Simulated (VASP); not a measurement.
Ga3H, 4 atoms in the cell. Symmetry: Fm-3m, No. 225, cubic system. Conventional cell: a = 6.278 Å, b = 6.278 Å, c = 6.278 Å, α = 90.00°, β = 90.00°, γ = 90.00°. Within 3.6 Å of Ga (site symmetry m-3m) lie 8 Ga at 2.72 Å and 6 H at 3.14 Å. Within 3.6 Å of Ga (site symmetry -43m) lie 10 Ga at 2.72 to 3.14 Å and 4 H at 2.72 Å. H (site symmetry m-3m) has 14 Ga at 2.72 to 3.14 Å within 3.6 Å. The cell was generated, and may not be a known phase.

- Program: VASP 6.6.1
- Task: relaxation of cell and atoms
- Functional: PBE
- Potentials or basis: VASP PAW PBE potentials, release 64 (Ga_d, H)
- Cutoff: 600 eV
- k mesh: 12 × 12 × 12
- Occupations: gaussian, width 0.1 eV
- Spin: no spin polarisation
- Dipole correction: no
- Further INCAR settings: ALGO = Normal; EDIFF = 1e-06; IBRION = 2; EDIFFG = -0.01; NSW = 100; ISIF = 3

Potentials or basis: VASP PAW PBE potentials, release 64 (Ga_d, H).

Command:

```bash
$ cat potpaw_PBE.64/Ga_d/POTCAR potpaw_PBE.64/H/POTCAR > POTCAR
$ mpirun -np 1 vasp_std > vasp.out
```

Hardware: 1 thread of Intel Xeon 8259CL (shared host).

Task: Estimate the wall time of this run.

Result: It took 7.1 min on 1 thread of Intel Xeon 8259CL (shared host), peak memory 0.28 GiB. Counts: scf iterations 28, k points 72, ion steps 3.
